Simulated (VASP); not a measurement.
MgZn2O3: single point with PBE

MgZn2O3:

```
CELL_PARAMETERS angstrom
-1.63006 1.63006 6.91578
1.63006 -1.63006 6.91578
1.63006 1.63006 -6.91578
ATOMIC_POSITIONS crystal
Mg 0.00000 0.00000 0.00000
Zn 0.66667 0.66667 0.00000
Zn 0.33333 0.33333 0.00000
O 0.83333 0.83333 0.00000
O 0.50000 0.50000 0.00000
O 0.16667 0.16667 0.00000
```

```
Program                : VASP 6.6.1
Task                   : single point
Functional             : PBE
Potentials or basis    : VASP PAW PBE potentials, release 64 (Mg, Zn, O)
Cutoff                 : 520 eV
k mesh                 : 8 × 8 × 8
Occupations            : gaussian, width 0.1 eV
Spin                   : no spin polarisation
Dipole correction      : no
Further INCAR settings : ALGO = Normal; EDIFF = 1e-06; NBANDS = 31
```

```yaml
Pressure: -20.9 GPa
Largest_force: 0.161 eV/Å
Band_gap_on_the_k_mesh: 0.50 eV (least direct gap 1.07 eV)
```

Forces in eV/Å, atoms in the order of the input:
```
Mg   0.000  0.000  0.000
Zn   0.000  0.000  0.161
Zn   0.000  0.000 -0.161
O    0.000  0.000  0.098
O    0.000  0.000  0.000
O    0.000  0.000 -0.098
```

Stress tensor (GPa, compression positive):
```
-20.80   0.00   0.00
  0.00 -20.80   0.00
  0.00   0.00 -21.00
```

Levels at points of the mesh, in eV from the valence-band top:
```
           k point  band 19  band 20  band 21  band 22  band 23  band 24  band 25  band 26
(0.00, 0.00, 0.00)    -1.23    -0.58    -0.57    -0.57     0.50     4.04     5.78     9.47
(0.50, 0.00, 0.00)    -0.82    -0.17     0.00     0.00     5.29     5.66     5.76     7.38
(0.50, 0.50, 0.00)    -1.77    -1.72    -1.63    -1.62     3.63     4.83     7.80     9.05
(0.50, 0.50, 0.50)    -0.90    -0.90    -0.70    -0.70     2.67     2.73     5.13     9.53
```

It took 16 min on 1 thread of Intel Xeon 8259CL, with other jobs on the host, peak memory 0.47 GiB.

Caveat: the cell stands under tension; semilocal functionals underestimate gaps, and a narrow one can read as zero. A k mesh can miss the band edges.
